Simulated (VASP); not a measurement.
Runs of VASP 6.6.1 on RbBr. The structure is that of space group Fm-3m (No. 225), or close to it. The cells are those of the table. 

```tsv
task	cell	gap on the mesh (eV)	pressure (GPa)
single point	a = 4.017 Å, angles 60.0°, 2 atoms	3.66	30.6
single point	a = 4.132 Å, angles 60.0°, 2 atoms	(c)	(d)
relaxation of cell and atoms	relaxed to 10 GPa from a = 4.745 Å, angles 60.0°, 2 atoms	(b)	10.0
single point	a = 4.715 Å, angles 60.0°, 2 atoms	4.17	0.1
relaxation of cell and atoms	relaxed to 20 GPa from a = 4.745 Å, angles 60.0°, 2 atoms	4.13	20.0
relaxation of cell and atoms	relaxed to 30 GPa from a = 4.745 Å, angles 60.0°, 2 atoms	(a)	30.1
single point	a = 4.308 Å, angles 60.0°, 2 atoms	4.57	10.2
relaxation of cell and atoms	relaxed from a = 4.745 Å, angles 60.0°, 2 atoms	4.16	0.0
```

Alike in all rows: level LDA; potentials or basis VASP PAW LDA potentials, release 64 (Rb_sv, Br); no spin polarisation; k mesh 4 × 4 × 4; cutoff (eV) 500; smearing fermi-dirac 0.02 eV.

Question: Estimate the missing entries.

Answer: (a) 3.68; (b) 4.58; (c) 4.12; (d) 20.4.

Caveats: some runs use coarse meshes; the cell is relaxed towards a set pressure, so the run minimises the enthalpy, not the energy (at least some runs).

A k mesh can miss the band edges, and the runs leave out spin-orbit coupling on Br, Rb.

Wall-clock times with 2 atoms in the input: LDA single point (4 runs), 9.7 to 12 s each; LDA cell relaxation (4 runs), 24 s to 1.9 min each. They ran on one MPI rank of AMD EPYC 7R43 (Zen 3). Launch command: `mpirun -np 1 vasp_std > vasp.out`. The times give a sense of scale, and aren't a controlled comparison. The hosts were shared, so the times are rough.
